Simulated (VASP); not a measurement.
Here is a VASP 6.6.1 calculation.

INCAR

```
SYSTEM = HfB
ALGO = Normal ; EDIFF = 1E-6
ENCUT = 520 ; GGA = PE
ISIF = 2 ; ISMEAR = 1
LASPH = .TRUE. ; LCHARG = .FALSE.
LREAL = .FALSE. ; LWAVE = .FALSE.
NBANDS = 14 ; NELM = 60
PREC = Accurate ; SIGMA = 0.1
```

File KPOINTS:

```
k-points
0
G
  6 6 6
  0 0 0
```

POSCAR

```
HfB
1.0
    0.0000000000      2.3100000000      2.3100000000
    2.3100000000      0.0000000000      2.3100000000
    2.3100000000      2.3100000000      0.0000000000
Hf B
1 1
Direct
    0.5000000000      0.5000000000      0.5100000000
    0.0000000000      0.0000000000      0.0000000000
```

Potentials or basis: VASP PAW PBE potentials, release 64 (Hf_pv, B).

The run is started by

```sh
$ cat potpaw_PBE.64/Hf_pv/POTCAR potpaw_PBE.64/B/POTCAR > POTCAR
$ mpirun -np 1 vasp_std > vasp.out
```

Question: What does it give for the pressure?

Answer: 30.7 GPa.

Question: Predict the largest force.

Answer: 0.385 eV/Å.

Forces on the atoms (eV/Å):
```
Hf  -0.272 -0.272  0.000
B    0.272  0.272  0.000
```

Caveat: the k points lie up to 0.39 Å⁻¹ apart.

Cost: the PBE single point behind this (2 atoms in its input) took 6.2 s (wall time) on one MPI rank of Intel Xeon Platinum 8488C (Sapphire Rapids). The host was shared, so the time is rough.
